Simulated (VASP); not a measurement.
# Al2O3 (R3m) in VASP: a series of runs, part 2 of 2

VASP 6.6.1. The steps go on from the part before.

### Step 5. Single point, LDA

Contents of INCAR:

```
  PREC = Accurate
  ENCUT = 600
  EDIFF = 1E-6
  ISMEAR = -1
  SIGMA = 0.05
  LREAL = F
  LASPH = T
  NELM = 120
  ALGO = Normal
  ISIF = 2
  LWAVE = F
  LCHARG = T
  GGA = CA
  LELF = T
  LVHAR = T
  NBANDS = 20
  GGA_COMPAT = F
```

Contents of KPOINTS:

```
Automatic mesh
0
Gamma
  8 8 8
```

Contents of POSCAR:

```
Al2O3
1.0
    1.5158514300      0.8751771200      5.6530869523
   -1.5158514300      0.8751771200      5.6530869523
    0.0000000000     -1.7503552500      5.6530869523
Al O
2 3
Direct
    0.8070610000      0.8070610000      0.8070610000
    0.3067400000      0.3067400000      0.3067400000
    0.9718270000      0.9718270000      0.9718270000
    0.4178760000      0.4178760000      0.4178760000
    0.1934950000      0.1934950000      0.1934950000
```

Potentials or basis: VASP PAW LDA potentials, release 64 (Al, O).

Run with:

```sh
cat potpaw_LDA.64/Al/POTCAR potpaw_LDA.64/O/POTCAR > POTCAR
mpirun -np 1 vasp_std > vasp.out
```

OUTCAR:

```text
PREC = Accurate
   ENCUT = 600
   EDIFF = 1E-6
   ISMEAR = -1
   LREAL = F
   LASPH = T
   NELM = 120
   ISIF = 2
   GGA = CA

 ion  position               nearest neighbor table
   1  0.807  0.807  0.807-   5 1.97   5 1.97   5 1.97   4 1.99   4 1.99   4 1.99   2 3.32   2 3.32
                             2 3.32   2 3.33   2 3.33   2 3.33
   2  0.307  0.307  0.307-   3 1.75   3 1.75   3 1.75   4 1.88   5 1.92   1 3.32   1 3.32   1 3.32
                             1 3.33   1 3.33   1 3.33
   3  0.972  0.972  0.972-   2 1.75   2 1.75   2 1.75
   4  0.418  0.418  0.418-   2 1.88   1 1.99   1 1.99   1 1.99
   5  0.193  0.193  0.193-   2 1.92   1 1.97   1 1.97   1 1.97

  LATTYP: Found a trigonal (rhomboedric) cell.
 ALAT       =     5.9178655476
 COS(alpha) =     0.8687760117

  Lattice vectors:

 A1 = (   1.5158514300,   0.8751771200,   5.6530869523)
 A2 = (  -1.5158514300,   0.8751771200,   5.6530869523)
 A3 = (   0.0000000000,  -1.7503552500,   5.6530869523)

Analysis of symmetry for initial positions (statically):
=====================================================================
 Subroutine PRICEL returns:
 Original cell was already a primitive cell.

 Routine SETGRP: Setting up the symmetry group for a
 trigonal (rhombohedral) supercell.

 Subroutine GETGRP returns: Found  6 space group operations
 (whereof  6 operations were pure point group operations)
 out of a pool of 12 trial point group operations.

The static configuration has the point symmetry C_3v.

Analysis of symmetry for dynamics (positions and initial velocities):
=====================================================================
 Subroutine PRICEL returns:
 Original cell was already a primitive cell.

 Routine SETGRP: Setting up the symmetry group for a
 trigonal (rhombohedral) supercell.

[... 126 lines left out ...]
   EFERMI_NEDOS =   21; number of points for ismear=-14 and -15
   IALGO  =     38    algorithm
   IMIX   =      4    mixing-type and parameters
     AMIX     =   0.40;   BMIX     =  1.00
     AMIX_MAG =   1.60;   BMIX_MAG =  1.00
  volume/ion in A,a.u.               =       9.00        60.73
  Fermi-wavevector in a.u.,A,eV,Ry     =   1.327645  2.508886 23.982196  1.762642
  Thomas-Fermi vector in A             =   2.456942
   LORBIT       =      0    0 simple, 1 ext, 2 COOP (PROOUT), +10 PAW based schemes
   GGA     = CA    functional components
   LHFCALC =     F    Hartree Fock is set to
   AEXX    =    0.0000 exact exchange contribution
   IVDW    =     0    specifies the selected vdW correction
   LEPSILON=     F    determine dielectric tensor
   LRPA    =     F    only Hartree local field effects (RPA)
 non-spin polarized calculation
  energy-cutoff  :      600.00
  volume of cell :       45.00
 maximum number of plane-waves:      1520
   NGX = 23   NGY = 23   NGZ = 23

 number of electron      24.0000000 magnetization

 Free energy of the ion-electron system (eV)
  ---------------------------------------------------
  ext. energy  EPLUGINS =         0.00000000
  ---------------------------------------------------
  free energy    TOTEN  =       -40.94894418 eV

  energy without entropy =      -40.94894418  energy(sigma->0) =      -40.94894418

 E-fermi :   7.0195     XC(G=0): -11.8399

 val. band max:        6.0691945076   @ k =   0.0000   0.0000   0.0000
 cond. band min:      10.1744239993   @ k =   0.0000   0.0000   0.0000
 fundamental gap:      4.1052294917
 Fermi energy:         7.0194942313

 k-point     1 :       0.0000    0.0000    0.0000
  band No.  band energies     occupation
      1     -13.4750      2.00000
      2     -11.6321      2.00000
      3     -10.6322      2.00000
      4       0.9500      2.00000
      5       1.6925      2.00000
      6       2.3252      2.00000
[... 541 lines left out ...]
     19      19.8941      0.00000
     20      20.5955      0.00000

 [... further k-points ...]

------------------------ aborting loop because EDIFF is reached ----------------------------------------

  FORCE on cell =-STRESS in cart. coord.  units (eV):
  Direction    XX          YY          ZZ          XY          YZ          ZX
  --------------------------------------------------------------------------------------
  -------------------------------------------------------------------------------------
  Total       -1.9833856     -1.9833867      0.5624293      0.0000000     -0.0000000      0.0000000
  in kB      -70.6200581    -70.6200945     20.0257535      0.0000000     -0.0000012      0.0000000
  external PRESSURE =     -40.4047997 kB  Pullay stress =       0.0000000 kB

 VOLUME and BASIS-vectors are now :
 -----------------------------------------------------------------------------
  energy-cutoff  :      600.00
  volume of cell :       45.00
      direct lattice vectors                 reciprocal lattice vectors
     1.515851430  0.875177120  5.653086952     0.329847629  0.190437568  0.058964845
    -1.515851430  0.875177120  5.653086952    -0.329847629  0.190437568  0.058964845
     0.000000000 -1.750355250  5.653086952     0.000000000 -0.380875137  0.058964811

 POSITION                                       TOTAL-FORCE (eV/Angst)
 -----------------------------------------------------------------------------------
      0.00000     -0.00000     13.68716         0.000000     -0.000000      0.095061
      0.00000     -0.00000      5.20208         0.000000      0.000000     -0.090051
      0.00000     -0.00000     16.48147         0.000000      0.000000     -0.015507
      0.00000     -0.00000      7.08687         0.000000     -0.000000      0.158872
      0.00000     -0.00000      3.28153         0.000000      0.000000     -0.148375
 -----------------------------------------------------------------------------------
    total drift:                               -0.000000      0.000028      0.000083

  FREE ENERGIE OF THE ION-ELECTRON SYSTEM (eV)
  ---------------------------------------------------
  free  energy   TOTEN  =       -40.9489441834 eV

  energy  without entropy=      -40.9489441833  energy(sigma->0) =      -40.94894418
```

OSZICAR:

```text
N       E                     dE             d eps       ncg     rms          rms(c)
DAV:   1     0.872055037108E+02    0.87206E+02   -0.13599E+04  2600   0.125E+03
DAV:   2    -0.407841397216E+02   -0.12799E+03   -0.12482E+03  3012   0.254E+02
DAV:   3    -0.457679485309E+02   -0.49838E+01   -0.49673E+01  3480   0.493E+01
DAV:   4    -0.457915375015E+02   -0.23589E-01   -0.23586E-01  3296   0.376E+00
DAV:   5    -0.457917000814E+02   -0.16258E-03   -0.16258E-03  3344   0.307E-01    0.130E+01
DAV:   6    -0.410969730959E+02    0.46947E+01   -0.14501E+01  2924   0.264E+01    0.485E+00
DAV:   7    -0.410117121821E+02    0.85261E-01   -0.35910E-01  3044   0.407E+00    0.238E+00
DAV:   8    -0.409569628812E+02    0.54749E-01   -0.36188E-02  3068   0.180E+00    0.799E-01
DAV:   9    -0.409488685998E+02    0.80943E-02   -0.79295E-03  3348   0.757E-01    0.170E-01
DAV:  10    -0.409489593692E+02   -0.90769E-04   -0.48503E-04  3060   0.154E-01    0.788E-02
DAV:  11    -0.409489421929E+02    0.17176E-04   -0.85198E-05  3244   0.873E-02    0.312E-02
DAV:  12    -0.409489441802E+02   -0.19873E-05   -0.96167E-06  3036   0.232E-02    0.802E-03
DAV:  13    -0.409489441834E+02   -0.31830E-08   -0.45323E-07  1844   0.620E-03
   1 F= -.40948944E+02 E0= -.40948944E+02  d E =-.269568E-10
```

stdout:

```text
POSCAR found type information on POSCAR AlO
 POSCAR found :  2 types and       5 ions
 scaLAPACK will be used
 LDA part: xc-table for (Slater(with rela. corr.)+CA(PZ))
 , standard interpolation
 POSCAR, INCAR and KPOINTS ok, starting setup
 FFT: planning ... GRIDC
 FFT: planning ... GRID_SOFT
 FFT: planning ... GRID
 WAVECAR not read
 entering main loop
```

Run time: 2.6 min. Hardware: 1 thread of Intel Xeon 8481C, shared host; peak memory 0.27 GiB.

What came out:

* Free energy: -40.9489 eV
* Pressure: -4.0 GPa
* Largest force: 0.159 eV/Å
* Band gap on the k mesh: 4.11 eV

Forces in eV/Å, atoms in the order of the input:
```
Al   0.000  0.000  0.095
Al   0.000  0.000 -0.090
O    0.000  0.000 -0.016
O    0.000  0.000  0.159
O    0.000  0.000 -0.148
```

Caveat: the stress differs along the axes, from -7 to 2 GPa. A k mesh can miss the band edges.

### Step 6. The runs side by side

```tsv
cell	gap on the mesh (eV)	pressure (GPa)	largest force (eV/Å)
a = 6.129 Å, angles 28.1°, 5 atoms	4.33	-2.3	0.12
a = 5.969 Å, angles 29.3°, 5 atoms	4.16	-3.8	0.08
a = 6.021 Å, angles 28.9°, 5 atoms	4.22	-3.4	0.02
a = 5.918 Å, angles 29.7°, 5 atoms	4.11	-4.0	0.16
```

Alike in all rows: task single point; level LDA; potentials or basis VASP PAW LDA potentials, release 64 (Al, O); no spin polarisation; k mesh 8 × 8 × 8; cutoff (eV) 600; smearing fermi-dirac 0.05 eV.

Caveats: the cell stands under tension (at least some runs); the stress differs along the axes, from -11 to 2 GPa (at least some runs); the stress differs along the axes, from -7 to 2 GPa (at least some runs).

Absolute energies hang on the potentials; compare differences alone.
